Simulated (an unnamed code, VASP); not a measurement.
## One calculation of Sb, two programs

INCAR

```
SYSTEM = Sb
PREC = Accurate
ENCUT = 600
EDIFF = 1E-6
ISMEAR = -1
SIGMA = 0.05
LREAL = .FALSE.
LASPH = .TRUE.
NELM = 80
ALGO = Normal
ISIF = 3
LWAVE = .FALSE.
LCHARG = .FALSE.
GGA = B5
ALDAX = 1.0
AGGAX = 1.0
AGGAC = 1.0
ALDAC = 0.0
IBRION = 2
NSW = 60
EDIFFG = -0.01
```

The input KPOINTS:

```
Automatic mesh
0
G
  12 12 12
  0 0 0
```

File POSCAR:

```
Sb
1.0
   -1.5765401831      1.5765401831      2.7119384313
    1.5765401831     -1.5765401831      2.7119384313
    1.5765401831      1.5765401831     -2.7119384313
Sb
1
Direct
    0.0000000000      0.0000000000      0.0000000000
```

input.yaml

```yaml
crystal:
  lattice:
    - [-1.5765401831, 1.5765401831, 2.7119384313]
    - [1.5765401831, -1.5765401831, 2.7119384313]
    - [1.5765401831, 1.5765401831, -2.7119384313]
  atoms:
    - { symbol: Sb, position: [0.0, 0.0, 0.0] }
hamiltonian:
  xc: blyp
  pseudopotentials: { kind: paw }
kpoints:
  mp_grid: { grid: [12, 12, 12] }
scf:
  occupations: { method: fermi_dirac, width: 0.05 }
output:
  forces: true
  stress: true
  eigenvalues: true
relax:
  f_tol: 0.01
  max_steps: 40
  cell: { stress_tol: 0.05 }
```

Alike in both runs: task relaxation of cell and atoms; functional BLYP; k mesh 12 × 12 × 12; occupations fermi-dirac, width 0.05 eV; no spin polarisation.

|  | VASP | unnamed code |
| --- | --- | --- |
| version | VASP 6.6.1 | unnamed code |
| potentials or method | VASP PAW PBE potentials, release 64 (Sb) | unnamed-code PAW |
| plane-wave cutoff (eV) | 600 | 420 |
| valence electrons in the cell | 5 | 15 |

|  | VASP | unnamed code | unnamed code less VASP |
| --- | --- | --- | --- |
| gap on the k mesh at the Fermi level, each at its own relaxed structure (eV) | none | none | - |
| relaxed volume (Å³/atom) | 32.44 | 32.30 | -0.141 |
| relaxed cell length with the largest relative difference (Å) | 3.949 | 3.941 | -0.0081 |

VASP's potentials were made for PBE, not for BLYP. A gap of «none» marks a metal or a gap that the smearing closes. VASP's potentials hold 5 valence electrons a cell and the unnamed code's 15, so a difference there can come from the potentials and not from the codes.

Spin-orbit coupling is off throughout. Noted on VASP's run: the volume moved by over 15 %. Noted on the unnamed code's run: the volume moved by over 15 %; the plane-wave basis is chosen anew once the cell has moved, so the energies of steps on either side of that aren't comparable.

How long it took:

- unnamed code: 30 s of wall time on 2 threads of an Arm Neoverse V1, started by `dft run input.yaml --threads 2 --pin off --max-ram 5632MiB --backend cpu --events-out ev --progress --plain --runs-dir out`.

Each run was timed once on a shared host, so it is rough. The unnamed code's time covers its whole relaxation, of 15 steps. The unnamed code was a development build. These times show the scale of the cost.
